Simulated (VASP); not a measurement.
The system is P.

```
P
1.0
     3.41150    0.00000    0.00000
     0.00000    3.41150    0.00000
     0.00000    0.00000    5.50812
P
3
Cartesian
  0.0000 1.7057 2.7541
  1.7057 0.0000 2.7541
  1.7057 1.7057 0.0000
```

The cell was generated, and may not be a known phase.

* Program: VASP 6.6.1
* Task: relaxation of cell and atoms
* Functional: PBE
* Potentials or basis: VASP PAW PBE potentials, release 64 (P)
* Cutoff: 600 eV
* k mesh: 6 × 6 × 4
* Occupations: gaussian, width 0.1 eV
* Spin: no spin polarisation

At the start: pressure -10.6 GPa; volume 21.37 Å³/atom.

Problem. How do energy, volume and symmetry change on relaxing?

Solution. Over 9 steps the energy falls by 398.2 meV/atom and the volume is 16.41 Å³/atom (-23.2 %); space group P4/mmm (No. 123, to 0.1 Å) before and after.

Step by step:
```csv
step,energy change (eV),largest force (eV/Å),pressure (GPa),volume (Å³)
1,0.0000,0.0000,-10.56,64.11
2,-0.6147,0.0000,-1.04,51.87
3,-0.6315,0.0000,1.60,50.19
4,-0.8670,0.0000,2.19,49.15
5,-1.1335,0.0000,5.73,46.35
6,-1.1191,0.0000,6.94,45.85
7,-1.1703,0.0000,-3.43,51.48
8,-1.1946,0.0000,-0.32,49.35
9,-1.1947,0.0000,-0.11,49.22
```

Final structure:
```xyz
3
Lattice="3.5469 0.0000 0.0000 0.0000 3.5469 0.0000 0.0000 0.0000 3.9127" Properties=species:S:1:pos:R:3 pbc="T T T"
P     0.0000    1.7734    1.9563
P     1.7734    0.0000    1.9563
P     1.7734    1.7734    0.0000
```

Caveat: the volume moved by over 15 % at a fixed basis, so the end points are rough; an odd number of electrons without spin polarisation forces a metal; a magnetic or distorted state may lie lower.

The PBE cell relaxation behind this (3 atoms in its input) needed 3.1 min on one MPI rank of Intel Xeon 8259CL. The command was `mpirun -np 1 vasp_std > vasp.out`. The host was shared, so the time is rough.
